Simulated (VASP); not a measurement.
# Ga6GeTe (P-6m2) in VASP: notebook

Runs on Ga6GeTe. Level: PBE. Tasks: single point.

Program: VASP 6.6.1. These are calculated values, not measurements. Logs are shortened: lines on timing, memory, paths and dates and some standing lists are left out, and cuts for length are marked.

**1. The cell of the first run**

Symmetry: P-6m2, No. 187, hexagonal system. The conventional cell has a = 6.012 Å, b = 6.012 Å, c = 5.442 Å, α = 90.00°, β = 90.00°, γ = 120.00°. Ga (site symmetry mm2) has 8 Ga at 2.99 to 3.23 Å and 2 Te at 3.01 Å and 2 Ge at 3.23 Å within 3.9 Å. Within 3.9 Å of Ga (site symmetry mm2) lie 8 Ga at 3.00 to 3.23 Å and 2 Ge at 3.01 Å and 2 Te at 3.23 Å. Ge (site symmetry -6m2) has 12 Ga at 3.01 to 3.23 Å within 4.0 Å. Te (site symmetry -6m2) has 12 Ga at 3.01 to 3.23 Å within 4.0 Å.

The cell was generated, and may not be a known phase.

**2. Single point, PBE**

INCAR reads:

```
PREC     = Accurate       # precision mode
ENCUT    = 500            # plane-wave cutoff, eV
EDIFF    = 1E-6           # SCF threshold, eV
ISMEAR   = 0              # smearing method
SIGMA    = 0.2            # smearing width, eV
LREAL    = False          # projectors in reciprocal space
LASPH    = True           # aspherical terms in the spheres
NELM     = 120            # most SCF steps
ALGO     = Normal         # electronic algorithm
ISIF     = 2              # what is computed and relaxed
LWAVE    = False          # write WAVECAR
LCHARG   = True           # write CHGCAR
GGA      = PE             # functional
LELF     = True           # ELF
LVHAR    = True         
NBANDS   = 59             # bands
GGA_COMPAT= False
```

KPOINTS reads:

```
Automatic mesh
0
Gamma
  3 3 3
```

POSCAR reads:

```
Ga6GeTe
1.0
    6.0116747161      0.0000000027      0.0000000000
   -3.0058373604      5.2062630221      0.0000000000
    0.0000000000      0.0000000000      5.4419492355
Ga Ge Te
6 1 1
Direct
    0.6688522126      0.8344261063      0.5000000000
    0.1655738937      0.8344261063      0.5000000000
    0.1655738937      0.3311477874      0.5000000000
    0.3340856145      0.1670428072      0.0000000000
    0.8329571928      0.1670428072      0.0000000000
    0.8329571928      0.6659143855      0.0000000000
    0.3333333333      0.6666666667      0.0000000000
    0.6666666667      0.3333333333      0.5000000000
```

Potentials or basis: VASP PAW PBE potentials, release 64 (Ga_d, Ge_d, Te).

Launch:

```console
$ cat potpaw_PBE.64/Ga_d/POTCAR potpaw_PBE.64/Ge_d/POTCAR potpaw_PBE.64/Te/POTCAR > POTCAR
$ mpirun -np 1 vasp_std > vasp.out
```

OUTCAR:

```text
PREC = Accurate
   ENCUT = 500
   EDIFF = 1E-6
   ISMEAR = 0
   LREAL = False
   LASPH = True
   NELM = 120
   ISIF = 2
   GGA = PE

 ion  position               nearest neighbor table
   1  0.669  0.834  0.500-   8 3.01   8 3.01
   2  0.166  0.834  0.500-   8 3.01   8 3.01
   3  0.166  0.331  0.500-   8 3.01   8 3.01
   4  0.334  0.167  0.000-   8 3.23   8 3.23
   5  0.833  0.167  0.000-   8 3.23   8 3.23
   6  0.833  0.666  0.000-   8 3.23   8 3.23
   7  0.333  0.667  0.000-
   8  0.667  0.333  0.500-   3 3.01   1 3.01   2 3.01   2 3.01   3 3.01   1 3.01   4 3.23   4 3.23
                             5 3.23   5 3.23   6 3.23   6 3.23

  LATTYP: Found a hexagonal cell.
 ALAT       =     6.0116747161
 C/A-ratio  =     0.9052301551

  Lattice vectors:

 A1 = (   6.0116747161,   0.0000000027,   0.0000000000)
 A2 = (  -3.0058373604,   5.2062630221,   0.0000000000)
 A3 = (   0.0000000000,   0.0000000000,   5.4419492355)

Analysis of symmetry for initial positions (statically):
=====================================================================
 Subroutine PRICEL returns:
 Original cell was already a primitive cell.

 Routine SETGRP: Setting up the symmetry group for a
 hexagonal supercell.

 Subroutine GETGRP returns: Found 12 space group operations
 (whereof 12 operations were pure point group operations)
 out of a pool of 24 trial point group operations.

The static configuration has the point symmetry D_3h.

Analysis of symmetry for dynamics (positions and initial velocities):
=====================================================================
 Subroutine PRICEL returns:
 Original cell was already a primitive cell.

 Routine SETGRP: Setting up the symmetry group for a
 hexagonal supercell.

 Subroutine GETGRP returns: Found 12 space group operations
 (whereof 12 operations were pure point group operations)
 out of a pool of 24 trial point group operations.

The dynamic configuration has the point symmetry D_3h.

 Subroutine INISYM returns: Found 12 space group operations
 (whereof 12 operations are pure point group operations),
 and found     1 'primitive' translations

----------------------------------------------------------------------------------------

                                     Primitive cell

  volume of cell :     170.3241

  direct lattice vectors                    reciprocal lattice vectors
     6.011674716  0.000000003  0.000000000     0.166342999  0.096038175  0.000000000
    -3.005837360  5.206263022  0.000000000    -0.000000000  0.192076350  0.000000000
     0.000000000  0.000000000  5.441949236     0.000000000  0.000000000  0.183757686

  length of vectors
     6.011674716  6.011674716  5.441949236     0.192076350  0.192076350  0.183757686

  position of ions in fractional coordinates (direct lattice)
     0.668852213  0.834426106  0.500000000
     0.165573894  0.834426106  0.500000000
     0.165573894  0.331147787  0.500000000
     0.334085614  0.167042807  0.000000000
     0.832957193  0.167042807  0.000000000
     0.832957193  0.665914386  0.000000000
     0.333333333  0.666666667  0.000000000
     0.666666667  0.333333333  0.500000000

  ion indices of the primitive-cell ions
   primitive index   ion index
                 1           1
                 2           2
                 3           3
                 4           4
                 5           5
                 6           6
                 7           7
                 8           8

----------------------------------------------------------------------------------------

 KPOINTS: Automatic mesh

Automatic generation of k-mesh.
 Grid dimensions read from file:
 generate k-points for:    3    3    3

 Generating k-lattice:

  Cartesian coordinates                     Fractional coordinates (reciprocal lattice)
     0.055447666  0.032012725  0.000000000     0.333333333 -0.000000000  0.000000000
    -0.000000000  0.064025450  0.000000000    -0.000000000  0.333333333  0.000000000
     0.000000000  0.000000000  0.061252562     0.000000000  0.000000000  0.333333333

  Length of vectors
     0.064025450  0.064025450  0.061252562

  Shift w.r.t. Gamma in fractional coordinates (k-lattice)
     0.000000000  0.000000000  0.000000000

 Subroutine IBZKPT returns following result:
 ===========================================

 Found      6 irreducible k-points:

 Following reciprocal coordinates:
            Coordinates               Weight
  0.000000  0.000000  0.000000      1.000000
  0.333333 -0.000000  0.000000      6.000000
  0.333333  0.333333  0.000000      2.000000
  0.000000  0.000000  0.333333      2.000000
  0.333333 -0.000000  0.333333     12.000000
  0.333333  0.333333  0.333333      4.000000
   k-points           NKPTS =      6   k-points in BZ     NKDIM =      6   number of bands    NBANDS=     59
   number of dos      NEDOS =    301   number of ions     NIONS =      8
   total plane-waves  NPLWV =  92160
   dimension x,y,z NGX =    48 NGY =   48 NGZ =   40
   dimension x,y,z NGXF=    96 NGYF=   96 NGZF=   80
   ions per type =               6   1   1
   NGX,Y,Z   is equivalent  to a cutoff of  13.27, 13.27, 12.22 a.u.
   NGXF,Y,Z  is equivalent  to a cutoff of  26.55, 26.55, 24.44 a.u.
 SYSTEM =  unknown system
   PREC   = accura    normal or accurate (medium, high low for compatibility)
   ISTART =      0    job   : 0-new  1-cont  2-samecut
   ICHARG =      2    charge: 1-file 2-atom 10-const
   ISPIN  =      1    spin polarized calculation?
   LNONCOLLINEAR =      F non collinear calculations
   LSORBIT =      F    spin-orbit coupling
   LASPH  =      T    aspherical Exc in radial PAW
   ENCUT  =  500.0 eV  36.75 Ry    6.06 a.u.  10.96 10.96  9.92*2*pi/ulx,y,z
   NELM   =    120;   NELMIN=  2; NELMDL= -5     # of ELM steps
   EDIFF  = 0.1E-05   stopping-criterion for ELM
   LREAL  =      F    real-space projection
   EDIFFG = 0.1E-04   stopping-criterion for IOM
   NSW    =      0    number of steps for IOM
   IBRION =     -1    ionic relax: 0-MD 1-quasi-New 2-CG
   NFREE  =      0    steps in history (QN), initial steepest desc. (CG)
   ISIF   =      2    stress and relaxation
   ISYM   =      2    0-nonsym 1-usesym 2-fastsym
   POTIM  = 0.5000    time-step for ionic-motion
   TEBEG  =    0.0;   TEEND  =   0.0 temperature during run
   PSTRESS=    0.0 pullay stress
   NELECT =      98.0000    total number of electrons
   NUPDOWN=      -1.0000    fix difference up-down
   EMIN   =  10.00;   EMAX   =-10.00  energy-range for DOS
   EFERMI =   0.00;   METHOD = LEGACY
   ISMEAR =     0;   SIGMA  =   0.20  broadening in eV -4-tet -1-fermi 0-gaus
   EFERMI_NEDOS =   21; number of points for ismear=-14 and -15
   IALGO  =     38    algorithm
   IMIX   =      4    mixing-type and parameters
     AMIX     =   0.40;   BMIX     =  1.00
     AMIX_MAG =   1.60;   BMIX_MAG =  1.00
  volume/ion in A,a.u.               =      21.29       143.68
  Fermi-wavevector in a.u.,A,eV,Ry     =   1.361627  2.573102 25.225585  1.854028
  Thomas-Fermi vector in A             =   2.488187
   LORBIT       =      0    0 simple, 1 ext, 2 COOP (PROOUT), +10 PAW based schemes
   GGA     = PE    functional components
   LHFCALC =     F    Hartree Fock is set to
   AEXX    =    0.0000 exact exchange contribution
   IVDW    =     0    specifies the selected vdW correction
   LEPSILON=     F    determine dielectric tensor
   LRPA    =     F    only Hartree local field effects (RPA)
 non-spin polarized calculation
 Gauss-broadening in eV      SIGMA  =   0.20
  energy-cutoff  :      500.00
  volume of cell :      170.32
 maximum number of plane-waves:      4331
 NGX is ok and might be reduce to    48
   NGX = 21   NGY = 21   NGZ = 19

 number of electron      98.0000079 magnetization

 Free energy of the ion-electron system (eV)
  ---------------------------------------------------
  ext. energy  EPLUGINS =         0.00000000
  ---------------------------------------------------
  free energy    TOTEN  =       -24.46479931 eV

  energy without entropy =      -24.41232550  energy(sigma->0) =      -24.43856240

 E-fermi :   5.6806     XC(G=0): -10.5839

 val. band max:        5.4334616231   @ k =   0.3333  -0.0000   0.3333
 cond. band min:       5.7072045117   @ k =   0.3333   0.3333   0.0000
 fundamental gap:      0.2737428886
 Fermi energy:         5.6805871910

 k-point     1 :       0.0000    0.0000    0.0000
  band No.  band energies     occupation
      1     -18.8639      2.00000
      2     -18.8639      2.00000
      3     -18.8597      2.00000
      4     -18.8582      2.00000
      5     -18.8582      2.00000
      6      -9.4794      2.00000
[... 51 lines left out ...]
     58       9.8052      0.00000
     59      10.7851      0.00000

 k-point     2 :       0.3333   -0.0000    0.0000
  band No.  band energies     occupation
      1     -18.8638      2.00000
      2     -18.8636      2.00000
      3     -18.8596      2.00000
      4     -18.8582      2.00000
      5     -18.8582      2.00000
      6      -9.4250      2.00000
[... 51 lines left out ...]
     58       9.7180      0.00000
     59      10.4070      0.00000

 k-point     3 :       0.3333    0.3333    0.0000
  band No.  band energies     occupation
      1     -18.8636      2.00000
      2     -18.8636      2.00000
      3     -18.8595      2.00000
      4     -18.8582      2.00000
      5     -18.8582      2.00000
      6      -9.3914      2.00000
[... 51 lines left out ...]
     58       8.7057      0.00000
     59      10.2944      0.00000

 k-point     4 :       0.0000    0.0000    0.3333
  band No.  band energies     occupation
      1     -18.8639      2.00000
      2     -18.8638      2.00000
      3     -18.8596      2.00000
      4     -18.8583      2.00000
      5     -18.8583      2.00000
      6      -9.4807      2.00000
[... 51 lines left out ...]
     58      10.7559      0.00000
     59      10.7562      0.00000

 k-point     5 :       0.3333   -0.0000    0.3333
  band No.  band energies     occupation
      1     -18.8638      2.00000
      2     -18.8636      2.00000
      3     -18.8594      2.00000
      4     -18.8583      2.00000
      5     -18.8583      2.00000
      6      -9.4247      2.00000
[... 51 lines left out ...]
     58       9.5041      0.00000
     59      10.7366      0.00000

 k-point     6 :       0.3333    0.3333    0.3333
  band No.  band energies     occupation
      1     -18.8636      2.00000
      2     -18.8636      2.00000
      3     -18.8594      2.00000
      4     -18.8583      2.00000
      5     -18.8583      2.00000
      6      -9.3896      2.00000
[... 51 lines left out ...]
     58       9.2165      0.00000
     59       9.4365      0.00000

------------------------ aborting loop because EDIFF is reached ----------------------------------------

  FORCE on cell =-STRESS in cart. coord.  units (eV):
  Direction    XX          YY          ZZ          XY          YZ          ZX
  --------------------------------------------------------------------------------------
  -------------------------------------------------------------------------------------
  Total        0.1426643      0.1426643     -0.2151413     -0.0000000      0.0000000      0.0000000
  in kB        1.3419920      1.3419920     -2.0237571     -0.0000000      0.0000000      0.0000000
  external PRESSURE =       0.2200756 kB  Pullay stress =       0.0000000 kB

 VOLUME and BASIS-vectors are now :
 -----------------------------------------------------------------------------
  energy-cutoff  :      500.00
  volume of cell :      170.32
      direct lattice vectors                 reciprocal lattice vectors
     6.011674716  0.000000003  0.000000000     0.166342999  0.096038175  0.000000000
    -3.005837360  5.206263022  0.000000000    -0.000000000  0.192076350  0.000000000
     0.000000000  0.000000000  5.441949236     0.000000000  0.000000000  0.183757686

 POSITION                                       TOTAL-FORCE (eV/Angst)
 -----------------------------------------------------------------------------------
      1.51277      4.34424      2.72097         0.008716      0.005032     -0.000000
     -1.51277      4.34424      2.72097        -0.008716      0.005032     -0.000000
     -0.00000      1.72404      2.72097         0.000000     -0.010065      0.000000
      1.50631      0.86967      0.00000         0.050622      0.029226     -0.000000
      4.50536      0.86967      0.00000        -0.050622      0.029226     -0.000000
      3.00584      3.46693      0.00000         0.000000     -0.058453     -0.000000
     -0.00000      3.47084      0.00000         0.000000     -0.000000     -0.000000
      3.00584      1.73542      2.72097         0.000000     -0.000000     -0.000000
 -----------------------------------------------------------------------------------
    total drift:                               -0.000002      0.000001     -0.000000

  FREE ENERGIE OF THE ION-ELECTRON SYSTEM (eV)
  ---------------------------------------------------
  free  energy   TOTEN  =       -24.4647993060 eV

  energy  without entropy=      -24.4123255014  energy(sigma->0) =      -24.43856240
```

It took 2.1 min on 1 thread of Intel Xeon (Emerald Rapids), shared host; peak memory 0.31 GiB.

What came out:

```yaml
Free_energy: -24.4648 eV
Pressure: 0.0 GPa
Largest_force: 0.058 eV/Å
Band_gap_on_the_k_mesh: zero (bands 49 and 50 overlap by 1.82 eV)
```

Forces on the atoms (eV/Å):
```
Ga   0.009  0.005  0.000
Ga  -0.009  0.005  0.000
Ga   0.000 -0.010  0.000
Ga   0.051  0.029  0.000
Ga  -0.051  0.029  0.000
Ga   0.000 -0.058  0.000
Ge   0.000  0.000  0.000
Te   0.000  0.000  0.000
```

Caveat: the k points lie up to 0.40 Å⁻¹ apart, too coarse for converged energies and pressures of a metal; spin-orbit coupling is left out, which moves the levels of the heavy elements.

**3. Single point, PBE**

INCAR reads:

```
  PREC = Accurate
  ENCUT = 500
  EDIFF = 1E-6
  ISMEAR = 0
  SIGMA = 0.1
  LREAL = False
  LASPH = True
  NELM = 120
  ALGO = Normal
  ISIF = 2
  LWAVE = False
  LCHARG = True
  GGA = PE
  LELF = True
  LVHAR = True
  NBANDS = 59
  GGA_COMPAT = False
```

KPOINTS reads:

```
regular mesh
0
Gamma
  3 3 4
```

POSCAR: that of step 2 with these lines changed.

```diff
@@ -2,4 +2,4 @@
 1.0
-    6.0116747161      0.0000000027      0.0000000000
-   -3.0058373604      5.2062630221      0.0000000000
+    6.0116747161      0.0000000000      0.0000000000
+   -3.0058373580      5.2062630234      0.0000000000
     0.0000000000      0.0000000000      5.4419492355
```

Potentials or basis: VASP PAW PBE potentials, release 64 (Ga_d, Ge_d, Te).

Launch:

```console
$ cat potpaw_PBE.64/Ga_d/POTCAR potpaw_PBE.64/Ge_d/POTCAR potpaw_PBE.64/Te/POTCAR > POTCAR
$ mpirun -np 1 vasp_std > vasp.out
```

Run time: 3.3 min. Hardware: 1 thread of Intel Xeon 8481C, shared host; peak memory 0.32 GiB.

It converged, with:

- Free energy: -24.3802 eV
- Pressure: 0.2 GPa
- Largest force: 0.486 eV/Å
- Band gap on the k mesh: zero (bands 49 and 50 overlap by 3.68 eV)

Forces on the atoms (eV/Å):
```
Ga  -0.053 -0.030  0.000
Ga   0.053 -0.030  0.000
Ga   0.000  0.061  0.000
Ga  -0.421 -0.243  0.000
Ga   0.421 -0.243  0.000
Ga   0.000  0.486  0.000
Ge   0.000  0.000  0.000
Te   0.000  0.000  0.000
```

Stress tensor (GPa, compression positive):
```
0.20 0.00 0.00
0.00 0.20 0.00
0.00 0.00 0.31
```

Levels at points of the mesh, in eV from the Fermi level:
```
           k point  band 47  band 48  band 49  band 50  band 51  band 52
(0.00, 0.00, 0.00)    -1.86    -1.16    -1.01    -1.01    -0.75     0.86
(0.00, 0.00, 0.50)    -3.24    -3.24    -3.07     0.13     0.95     3.34
```

Caveat: the k points lie up to 0.40 Å⁻¹ apart, too coarse for converged energies and pressures of a metal; spin-orbit coupling is left out, which moves the levels of the heavy elements.

The gap in the log of VASP goes by the Fermi energy; the results here count the filled bands.